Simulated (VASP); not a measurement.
# YbSn2Au2 (I4/mmm) in VASP: single point with r2SCAN

Aim: the single point of YbSn2Au2 with r2SCAN.

Program: VASP 6.6.1. These are calculated values, not measurements. Logs are shortened: lines on timing, memory, paths and dates and some standing lists are left out, and cuts for length are marked.

### Step 1. The cell of the first run

The structure is tetragonal, space group I4/mmm (No. 139). The conventional cell has a = 4.585 Å, b = 4.585 Å, c = 10.748 Å, α = 90.00°, β = 90.00°, γ = 90.00°. Within 3.5 Å of Au (site symmetry -4m2) lie 4 Sn at 2.66 Å and 4 Au at 3.24 Å. Within 4.6 Å of Yb (site symmetry 4/mmm) lie 10 Sn at 3.51 to 4.03 Å and 8 Au at 3.53 Å and 4 Yb at 4.58 Å. Sn (site symmetry 4mm) has 4 Au at 2.66 Å and 1 Sn at 2.69 Å within 3.5 Å.

### Step 2. Single point, r2SCAN

POSCAR reads:

```
YbSn2Au2
1.0
    0.0000000000      4.5847050000      0.0000000000
    4.5847050000      0.0000000000      0.0000000000
    2.2923530000      2.2923530000     -5.3739550000
Au Yb Sn
2 1 2
Direct
    0.7500000000      0.2500000000      0.5000000000
    0.2500000000      0.7500000000      0.5000000000
    0.0000000000      0.0000000000      0.0000000000
    0.3750000000      0.3750000000      0.2500000000
    0.6250000000      0.6250000000      0.7500000000
```

INCAR.step1 reads:

```
SYSTEM = YbSn2Au2
ALGO = Normal
EDIFF = 1E-4
ENCUT = 520
GGA = PE
ISMEAR = -1
LASPH = .TRUE.
LCHARG = .FALSE.
LREAL = .FALSE.
LWAVE = .TRUE.
NBANDS = 45
NELM = 60
PREC = Accurate
SIGMA = 0.1
```

INCAR.step2 reads:

```
SYSTEM = YbSn2Au2
ALGO = Normal
EDIFF = 1E-6
ENCUT = 520
ISIF = 2
ISMEAR = -1
ISTART = 1
LASPH = .TRUE.
LCHARG = .FALSE.
LMIXTAU = .TRUE.
LREAL = .FALSE.
LWAVE = .FALSE.
METAGGA = R2SCAN
NBANDS = 45
NELM = 60
PREC = Accurate
SIGMA = 0.1
```

KPOINTS reads:

```
k-points
0
G
  6 6 6
  0 0 0
```

Potentials or basis: VASP PAW PBE potentials, release 64 (Au, Yb, Sn_d).

The run is started by

```bash
> cat potpaw_PBE.64/Au/POTCAR potpaw_PBE.64/Yb/POTCAR potpaw_PBE.64/Sn_d/POTCAR > POTCAR
> cp INCAR.step1 INCAR
> mpirun -np 1 vasp_std > vasp.out
> cp INCAR.step2 INCAR
> mpirun -np 1 vasp_std > vasp.out
```

OUTCAR:

```text
SYSTEM = YbSn2Au2
   EDIFF = 1E-6
   ENCUT = 520
   ISIF = 2
   ISMEAR = -1
   ISTART = 1
   LASPH = .TRUE.
   LREAL = .FALSE.
   METAGGA = R2SCAN
   NELM = 60
   PREC = Accurate

 ion  position               nearest neighbor table
   1  0.750  0.250  0.500-   4 2.66   5 2.66   5 2.66   4 2.66   2 3.24   2 3.24   2 3.24   2 3.24
                             3 3.53   3 3.53   3 3.53   3 3.53
   2  0.250  0.750  0.500-   4 2.66   5 2.66   5 2.66   4 2.66   1 3.24   1 3.24   1 3.24   1 3.24
                             3 3.53   3 3.53   3 3.53   3 3.53
   3  0.000  0.000  0.000-   5 3.51   4 3.51   5 3.51   4 3.51   4 3.51   5 3.51   5 3.51   4 3.51
                             1 3.53   2 3.53   2 3.53   1 3.53   2 3.53   1 3.53   2 3.53   1 3.53
   4  0.375  0.375  0.250-   2 2.66   1 2.66   1 2.66   2 2.66   5 2.69   3 3.51   3 3.51   3 3.51
                             3 3.51
   5  0.625  0.625  0.750-   2 2.66   1 2.66   1 2.66   2 2.66   4 2.69   3 3.51   3 3.51   3 3.51
                             3 3.51

  LATTYP: Found a body centered tetragonal cell.
 ALAT       =     4.5847050000
 C/A-ratio  =     2.3442969613

  Lattice vectors:

 A1 = (  -2.2923530000,   2.2923520000,   5.3739550000)
 A2 = (   2.2923520000,  -2.2923530000,   5.3739550000)
 A3 = (   2.2923530000,   2.2923530000,  -5.3739550000)

Analysis of symmetry for initial positions (statically):
=====================================================================
 Subroutine PRICEL returns:
 Original cell was already a primitive cell.

 Routine SETGRP: Setting up the symmetry group for a
 body centered tetragonal supercell.

 Subroutine GETGRP returns: Found 16 space group operations
 (whereof 16 operations were pure point group operations)
 out of a pool of 16 trial point group operations.

The static configuration has the point symmetry D_4h.

Analysis of symmetry for dynamics (positions and initial velocities):
=====================================================================
 Subroutine PRICEL returns:
 Original cell was already a primitive cell.

 Routine SETGRP: Setting up the symmetry group for a
 body centered tetragonal supercell.

 Subroutine GETGRP returns: Found 16 space group operations
 (whereof 16 operations were pure point group operations)
 out of a pool of 16 trial point group operations.

The dynamic configuration has the point symmetry D_4h.

 Subroutine INISYM returns: Found 16 space group operations
 (whereof 16 operations are pure point group operations),
 and found     1 'primitive' translations

----------------------------------------------------------------------------------------

                                     Primitive cell

  volume of cell :     112.9580

  direct lattice vectors                    reciprocal lattice vectors
     0.000000000  4.584705000  0.000000000     0.000000000  0.218116542  0.093041365
     4.584705000  0.000000000  0.000000000     0.218116542  0.000000000  0.093041365
     2.292353000  2.292353000 -5.373955000     0.000000000  0.000000000 -0.186082690

  length of vectors
     4.584705000  4.584705000  6.276078146     0.237131865  0.237131865  0.186082690

  position of ions in fractional coordinates (direct lattice)
     0.750000000  0.250000000  0.500000000
     0.250000000  0.750000000  0.500000000
     0.000000000  0.000000000  0.000000000
     0.375000000  0.375000000  0.250000000
     0.625000000  0.625000000  0.750000000

  ion indices of the primitive-cell ions
   primitive index   ion index
                 1           1
                 2           2
                 3           3
                 4           4
                 5           5

----------------------------------------------------------------------------------------

 KPOINTS: k-points

Automatic generation of k-mesh.
 Grid dimensions read from file:
 generate k-points for:    6    6    6

 Generating k-lattice:

  Cartesian coordinates                     Fractional coordinates (reciprocal lattice)
     0.000000000  0.036352757  0.015506894     0.166666667  0.000000000 -0.000000000
     0.036352757  0.000000000  0.015506894     0.000000000  0.166666667 -0.000000000
     0.000000000  0.000000000 -0.031013782     0.000000000  0.000000000  0.166666667

  Length of vectors
     0.039521978  0.039521978  0.031013782

  Shift w.r.t. Gamma in fractional coordinates (k-lattice)
     0.000000000  0.000000000  0.000000000

 Subroutine IBZKPT returns following result:
 ===========================================

 Found     30 irreducible k-points:

 Following reciprocal coordinates:
            Coordinates               Weight
  0.000000  0.000000  0.000000      1.000000
  0.166667  0.000000 -0.000000      8.000000
  0.333333  0.000000 -0.000000      8.000000
  0.500000  0.000000  0.000000      4.000000
  0.166667  0.166667 -0.000000      8.000000
  0.333333  0.166667 -0.000000     16.000000
[... 16 lines left out ...]
 -0.333333 -0.333333  0.166667      4.000000
 -0.166667 -0.333333  0.166667     16.000000
 [... further k-points ...]
   k-points           NKPTS =     30   k-points in BZ     NKDIM =     30   number of bands    NBANDS=     45
   number of dos      NEDOS =    301   number of ions     NIONS =      5
   total plane-waves  NPLWV =  62208
   dimension x,y,z NGX =    36 NGY =   36 NGZ =   48
   dimension x,y,z NGXF=    72 NGYF=   72 NGZF=   96
   ions per type =               2   1   2
   NGX,Y,Z   is equivalent  to a cutoff of  13.05, 13.05, 12.71 a.u.
   NGXF,Y,Z  is equivalent  to a cutoff of  26.11, 26.11, 25.43 a.u.
 SYSTEM =  YbSn2Au2
   PREC   = accura    normal or accurate (medium, high low for compatibility)
   ISTART =      1    job   : 0-new  1-cont  2-samecut
   ICHARG =      0    charge: 1-file 2-atom 10-const
   ISPIN  =      1    spin polarized calculation?
   LNONCOLLINEAR =      F non collinear calculations
   LSORBIT =      F    spin-orbit coupling
   LASPH  =      T    aspherical Exc in radial PAW
   ENCUT  =  520.0 eV  38.22 Ry    6.18 a.u.   8.52  8.52 11.67*2*pi/ulx,y,z
   NELM   =     60;   NELMIN=  2; NELMDL=  0     # of ELM steps
   EDIFF  = 0.1E-05   stopping-criterion for ELM
   LREAL  =      F    real-space projection
   EDIFFG = 0.1E-04   stopping-criterion for IOM
   NSW    =      0    number of steps for IOM
   IBRION =     -1    ionic relax: 0-MD 1-quasi-New 2-CG
   NFREE  =      0    steps in history (QN), initial steepest desc. (CG)
   ISIF   =      2    stress and relaxation
   ISYM   =      2    0-nonsym 1-usesym 2-fastsym
   POTIM  = 0.5000    time-step for ionic-motion
   TEBEG  =    0.0;   TEEND  =   0.0 temperature during run
   PSTRESS=    0.0 pullay stress
   NELECT =      74.0000    total number of electrons
   NUPDOWN=      -1.0000    fix difference up-down
   EMIN   =  10.00;   EMAX   =-10.00  energy-range for DOS
   EFERMI =   0.00;   METHOD = LEGACY
   ISMEAR =    -1;   SIGMA  =   0.10  broadening in eV -4-tet -1-fermi 0-gaus
   EFERMI_NEDOS =   21; number of points for ismear=-14 and -15
   IALGO  =     38    algorithm
   IMIX   =      4    mixing-type and parameters
     AMIX     =   0.40;   BMIX     =  1.00
     AMIX_MAG =   1.60;   BMIX_MAG =  1.00
  volume/ion in A,a.u.               =      22.59       152.46
  Fermi-wavevector in a.u.,A,eV,Ry     =   1.421826  2.686862 27.505392  2.021589
  Thomas-Fermi vector in A             =   2.542595
   LORBIT       =      0    0 simple, 1 ext, 2 COOP (PROOUT), +10 PAW based schemes
   METAGGA = R2SCAN    functional components
   LHFCALC =     F    Hartree Fock is set to
   AEXX    =    0.0000 exact exchange contribution
   IVDW    =     0    specifies the selected vdW correction
   LEPSILON=     F    determine dielectric tensor
   LRPA    =     F    only Hartree local field effects (RPA)
 non-spin polarized calculation
  energy-cutoff  :      520.00
  volume of cell :      112.96
 maximum number of plane-waves:      3076
 NGX is ok and might be reduce to    36
   NGX = 17   NGY = 17   NGZ = 23

 number of electron      73.9999992 magnetization

 Free energy of the ion-electron system (eV)
  ---------------------------------------------------
  ext. energy  EPLUGINS =         0.00000000
  ---------------------------------------------------
  free energy    TOTEN  =      -188.18044758 eV

  energy without entropy =     -188.06047925  energy(sigma->0) =     -188.12046342

 E-fermi :   7.6351     XC(G=0): -12.0515

 val. band max:        7.6175140988   @ k =  -0.3333   0.0000   0.3333
 cond. band min:       7.6501727415   @ k =   0.5000   0.1667   0.0000
 fundamental gap:      0.0326586427
 Fermi energy:         7.6351219408

 k-point     1 :       0.0000    0.0000    0.0000
  band No.  band energies     occupation
      1     -45.9414      2.00000
      2     -17.6704      2.00000
      3     -17.6703      2.00000
      4     -17.6617      2.00000
      5     -14.9106      2.00000
      6     -14.7276      2.00000
[... 37 lines left out ...]
     44      12.2403      0.00000
     45      13.1913      0.00000

 k-point     2 :       0.1667    0.0000   -0.0000
  band No.  band energies     occupation
      1     -45.9413      2.00000
      2     -17.6754      2.00000
      3     -17.6703      2.00000
      4     -17.6612      2.00000
      5     -14.9107      2.00000
      6     -14.7327      2.00000
[... 37 lines left out ...]
     44      12.3982      0.00000
     45      12.8450      0.00000

 k-point     3 :       0.3333    0.0000   -0.0000
  band No.  band energies     occupation
      1     -45.9412      2.00000
      2     -17.6854      2.00000
      3     -17.6702      2.00000
      4     -17.6601      2.00000
      5     -14.9107      2.00000
      6     -14.7428      2.00000
[... 37 lines left out ...]
     44      12.1624      0.00000
     45      12.8587      0.00000

 k-point     4 :       0.5000    0.0000    0.0000
  band No.  band energies     occupation
      1     -45.9412      2.00000
      2     -17.6903      2.00000
      3     -17.6702      2.00000
      4     -17.6595      2.00000
      5     -14.9107      2.00000
      6     -14.7479      2.00000
[... 901 lines left out ...]
     44      12.1532      0.00000
     45      13.2472      0.00000

 k-point    23 :      -0.3333   -0.3333    0.1667
  band No.  band energies     occupation
      1     -45.9411      2.00000
      2     -17.6840      2.00000
      3     -17.6837      2.00000
      4     -17.6597      2.00000
      5     -14.9110      2.00000
      6     -14.7504      2.00000
[... 37 lines left out ...]
     44      12.5884      0.00000
     45      13.2338      0.00000

 k-point    24 :      -0.1667   -0.3333    0.1667
  band No.  band energies     occupation
      1     -45.9412      2.00000
      2     -17.6847      2.00000
      3     -17.6747      2.00000
      4     -17.6604      2.00000
      5     -14.9116      2.00000
      6     -14.7463      2.00000
[... 37 lines left out ...]
     44      12.5576      0.00000
     45      12.8658      0.00000

 [... further k-points ...]
[... 5 lines left out ...]
  --------------------------------------------------------------------------------------
  -------------------------------------------------------------------------------------
  Total        5.0161177      5.0161177      5.1582728      0.0000000     -0.0000005     -0.0000005
  in kB       71.1478015     71.1478015     73.1641065      0.0000000     -0.0000068     -0.0000068
  external PRESSURE =      71.8199032 kB  Pullay stress =       0.0000000 kB

 VOLUME and BASIS-vectors are now :
 -----------------------------------------------------------------------------
  energy-cutoff  :      520.00
  volume of cell :      112.96
      direct lattice vectors                 reciprocal lattice vectors
     0.000000000  4.584705000  0.000000000     0.000000000  0.218116542  0.093041365
     4.584705000  0.000000000  0.000000000     0.218116542  0.000000000  0.093041365
     2.292353000  2.292353000 -5.373955000     0.000000000  0.000000000 -0.186082690

 POSITION                                       TOTAL-FORCE (eV/Angst)
 -----------------------------------------------------------------------------------
      2.29235      4.58471     -2.68698        -0.000000     -0.000000     -0.000000
      4.58471      2.29235     -2.68698         0.000000      0.000000      0.000000
      0.00000      0.00000      0.00000         0.000000      0.000000      0.000000
      2.29235      2.29235     -1.34349        -0.000000     -0.000000      0.436339
      4.58471      4.58471     -4.03047         0.000000      0.000000     -0.436339
 -----------------------------------------------------------------------------------
    total drift:                               -0.000000      0.000000      0.000000

  FREE ENERGIE OF THE ION-ELECTRON SYSTEM (eV)
  ---------------------------------------------------
  free  energy   TOTEN  =      -188.1804475817 eV

  energy  without entropy=     -188.0604792508  energy(sigma->0) =     -188.12046342
```

Wall time 40 min (1 thread of Oxide Virtual Turin-like, shared host); peak memory 0.34 GiB.

Results:

* Free energy: -188.1804 eV
* Pressure: 7.2 GPa
* Largest force: 0.436 eV/Å
* Band gap on the k mesh: zero (band 37 reaches 8.85 eV, above the bottom of band 38 at 7.17 eV)

Forces on the atoms (eV/Å):
```
Au   0.000  0.000  0.000
Au   0.000  0.000  0.000
Yb   0.000  0.000  0.000
Sn   0.000  0.000  0.436
Sn   0.000  0.000 -0.436
```

Levels at points of the mesh, in eV from the Fermi level:
| k point | band 35 | band 36 | band 37 | band 38 | band 39 | band 40 |
| --- | --- | --- | --- | --- | --- | --- |
| (0.00, 0.00, 0.00) | -0.48 | -0.47 | 0.32 | 0.43 | 1.21 | 1.21 |
| (0.50, 0.00, 0.00) | -0.48 | -0.46 | 0.95 | 1.58 | 1.78 | 2.06 |
| (0.50, 0.50, 0.00) | -0.49 | -0.49 | -0.47 | -0.46 | 2.51 | 2.69 |
| (0.00, 0.00, 0.50) | -0.44 | -0.44 | 0.55 | 2.25 | 2.39 | 3.28 |

Caveat: the PAW data sets were made with another functional, which shifts forces and pressure a little; spin-orbit coupling is left out, which moves the levels of the heavy elements; without U or exact exchange the f levels are misplaced, which can close gaps and shift moments and volumes. Spin polarisation is off, so any magnetic state and its effect on volume and gap are missing.
